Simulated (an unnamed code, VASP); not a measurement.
CaF2 in VASP and in the unnamed code

File INCAR:

```
SYSTEM = CaF2
PREC = Accurate ; ENCUT = 600
EDIFF = 1E-6 ; ISMEAR = -1
SIGMA = 0.05 ; LREAL = .False.
LASPH = .True. ; NELM = 120
ALGO = Normal ; ISIF = 2
LWAVE = .False. ; LCHARG = .False.
GGA = RE ; NBANDS = 19
GGA_COMPAT = .False.
```

File KPOINTS:

```
Automatic mesh
0
Gamma
  5 5 5
  0 0 0
```

File POSCAR:

```
CaF2
1.0
    0.0000000000      2.7310000000      2.7310000000
    2.7310000000      0.0000000000      2.7310000000
    2.7310000000      2.7310000000      0.0000000000
Ca F
1 2
Direct
    0.0000000000      0.0000000000      0.0000000000
    0.7500000000      0.7500000000      0.7500000000
    0.2500000000      0.2500000000      0.2500000000
```

File input.yaml:

```yaml
crystal:
  lattice:
    - [0.0, 2.731, 2.731]
    - [2.731, 0.0, 2.731]
    - [2.731, 2.731, 0.0]
  atoms:
    - { symbol: Ca, position: [0.0, 0.0, 0.0] }
    - { symbol: F, position: [0.75, 0.75, 0.75] }
    - { symbol: F, position: [0.25, 0.25, 0.25] }
hamiltonian:
  xc: revpbe
  pseudopotentials: { kind: paw }
kpoints:
  mp_grid: { grid: [5, 5, 5] }
scf:
  occupations: { method: fermi_dirac, width: 0.05 }
  n_extra_bands: 7
output:
  forces: true
  stress: true
  eigenvalues: true
  dos: { projected: true, de: 0.05, nscf_kmesh: { grid: [8, 8, 8] } }
```

Alike in both runs: functional revPBE; k mesh 5 × 5 × 5; occupations fermi-dirac, width 0.05 eV; no spin polarisation.

```csv
,VASP,unnamed code
version,VASP 6.6.1,unnamed code
potentials or method,"VASP PAW PBE potentials, release 64 (Ca_sv, F)",unnamed-code PAW
plane-wave cutoff (eV),600,420
valence electrons in the cell,24,24
task,single point,projected density of states
```

The unnamed code gave:

```
gap on the k mesh at the Fermi level (eV) : 7.65
least direct gap on the mesh (eV)         : 7.84
pressure (GPa)                            : 5.4
```

Estimate VASP's values.

gap on the k mesh at the Fermi level (eV): 7.62; least direct gap on the mesh (eV): 7.82; pressure (GPa): 5.7.

VASP's potentials were made for PBE, not for revPBE.

Noted on the unnamed code's run: odd divisions of the mesh miss points on the zone boundary, where band edges often lie, so the gap on the mesh can be too wide.

How long it took:

|  | VASP | unnamed code |
| --- | --- | --- |
| wall time | not given | 1.2 s |
| run on | 1 core | 1 thread |
| processor | Intel Xeon Platinum 8488C (Sapphire Rapids) | Intel Xeon at 2.3 GHz |
| launch command | `mpirun -np 1 vasp_std > vasp.out` | `dft run input.yaml --threads 1 --pin off --max-ram 3584MiB --backend cpu --events-out ev --progress --plain --runs-dir out` |

Each time is that of a single run on a shared host, so it is rough. A time includes anything else that the run computed. The unnamed code was a development build. These times show the scale of the cost.
